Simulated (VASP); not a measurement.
Wanted: the native input for a VASP 6.6.1 run.

| Item | Value |
| --- | --- |
| Task | single point |
| Functional | PBE |
| Dispersion | D3(BJ) |
| Potentials or basis | VASP PAW PBE potentials, release 64 (Zn, Se) |
| Cutoff | 400 eV |
| k mesh | 9 × 9 × 1 |
| Occupations | gaussian, width 0.05 eV |
| Spin | no spin polarisation |
| Dipole correction | yes |
| Further INCAR settings | ALGO = Normal; EDIFF = 1e-06; NBANDS = 26; NELMDL = -8 |

The structure of ZnSe lies in POSCAR:

```
ZnSe
1.0
    4.0653987105      0.0000000000      0.0000000000
   -2.0326993553      3.5207385598      0.0000000000
    0.0000000000      0.0000000000     18.0124956059
Zn Se
2 2
Direct
    0.3333333333      0.6666666667      0.2640526836
    0.1111111111      1.2222222222      0.5142261133
    0.6666666667      0.3333333333      0.2498265703
    0.4444444444      0.8888888889      0.5000000000
```

This cell differs from its parent crystal: layers slid over each other.

The input as run:

INCAR

```
  ALGO = Normal
  DIPOL = 0.5 0.5 0.382
  EDIFF = 1E-6
  ENCUT = 400
  GGA = PE
  GGA_COMPAT = False
  IDIPOL = 3
  ISIF = 2
  ISMEAR = 0
  IVDW = 12
  LASPH = True
  LCHARG = True
  LDIPOL = True
  LELF = True
  LREAL = False
  LVACPOTAV = True
  LVHAR = True
  LWAVE = False
  NBANDS = 26
  NELM = 120
  NELMDL = -8
  PREC = Accurate
  SIGMA = 0.05
```

KPOINTS

```
k-points
0
Gamma
  9 9 1
```

Potentials or basis: VASP PAW PBE potentials, release 64 (Zn, Se).

Command:

```bash
$ cat potpaw_PBE.64/Zn/POTCAR potpaw_PBE.64/Se/POTCAR > POTCAR
$ mpirun -np 1 vasp_std > vasp.out
```

Results of the run:

```
Largest force              : 0.088 eV/Å
Band gap on the k mesh     : 1.26 eV
Dispersion energy per atom : -0.172 eV
```

Caveat: the cell differs from its parent crystal (layers slid over each other).

Wall time 6.1 min on 1 thread of Intel Xeon 8259CL, on a shared host, peak memory 0.36 GiB.
